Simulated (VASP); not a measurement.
Set up this calculation in VASP 6.6.1, as the native input.

```yaml
Task: single point
Functional: PBE
Potentials_or_basis: VASP PAW PBE potentials, release 64 (Co, O)
Cutoff: 520 eV
k_mesh: 12 × 12 × 12
Occupations: gaussian, width 0.02 eV
Spin: no spin polarisation
Hubbard_terms: Co d U = 3.32 eV
Dipole_correction: no
Further_INCAR_settings: ALGO = Normal; EDIFF = 1e-07; NBANDS = 14
```

The structure of CoO lies in POSCAR:

```
CoO
1.0
   -1.4340607057      1.4340607057      2.0039284158
    1.4340607057     -1.4340607057      2.0039284158
    1.4340607057      1.4340607057     -2.0039284158
Co O
1 1
Direct
    0.0000000000      0.0000000000      0.0000000000
    0.5000000000      0.5000000000      0.0000000000
```

The input as run:

INCAR

```
SYSTEM = CoO
PREC = Accurate
ENCUT = 520
EDIFF = 1E-7
ISMEAR = 0
SIGMA = 0.02
LREAL = .False.
LASPH = .True.
NELM = 150
ALGO = Normal
ISIF = 2
LWAVE = .False.
LCHARG = .False.
LMAXMIX = 4
LDAU = .True.
LDAUTYPE = 2
LDAUL = 2 -1
LDAUU = 3.32 0
LDAUJ = 0 0
LDAUPRINT = 1
GGA = PE
NBANDS = 14
```

KPOINTS

```
Automatic mesh
0
Gamma
  12 12 12
  0 0 0
```

Potentials or basis: VASP PAW PBE potentials, release 64 (Co, O).

Launch:

```bash
$ cat potpaw_PBE.64/Co/POTCAR potpaw_PBE.64/O/POTCAR > POTCAR
$ mpirun -np 1 vasp_std > vasp.out
```

Results of the run:

```json
{
 "Pressure": "9.3 GPa",
 "Band gap on the k mesh": "zero (an odd number of electrons rules out a gap without spin polarisation)"
}
```

Caveat: the cell stands under pressure; an odd number of electrons without spin polarisation forces a metal; a magnetic or distorted state may lie lower; the run has no spin polarisation; U without spin polarisation on a metal has little footing.

Wall time 18 s on 1 thread of Intel(R) Xeon(R) 6975P-C (Granite Rapids), with other jobs on the host, peak memory 0.17 GiB.
